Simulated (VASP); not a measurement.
**NbH2: single point with r2SCAN+D4**

NbH2:

```
Nb H
1.0
     0.00000    2.28150    2.28150
     2.28150    0.00000    2.28150
     2.28150    2.28150    0.00000
Nb H
1 2
Direct
  0.00000 0.00000 0.00000
  0.25000 0.25000 0.25000
  0.75000 0.75000 0.75000
```

```
Program             : VASP 6.6.1
Task                : single point
Functional          : r2SCAN
Dispersion          : D4
Potentials or basis : VASP PAW PBE potentials, release 64 (Nb_sv, H)
Cutoff              : 550 eV
k mesh              : 9 × 9 × 9
Occupations         : fermi-dirac, width 0.1 eV
Spin                : no spin polarisation
```

```
Pressure                   : -3.9 GPa
Band gap on the k mesh     : zero (an odd number of electrons rules out a gap without spin polarisation)
Dispersion energy per atom : -0.089 eV
```

Levels at points of the mesh, in eV from the Fermi level:
```csv
k point,band 5,band 6,band 7,band 8,band 9,band 10,band 11,band 12
"(0.00, 0.00, 0.00)",-11.33,-1.51,-1.38,-1.38,-1.38,1.35,1.35,12.84
```

Run time: 80 s on 1 thread of Intel Xeon 8481C, with other jobs on the host, peak memory 0.17 GiB.

Caveat: the cell stands under tension; the PAW data sets were made with another functional, which shifts forces and pressure a little; an odd number of electrons without spin polarisation forces a metal; a magnetic or distorted state may lie lower.
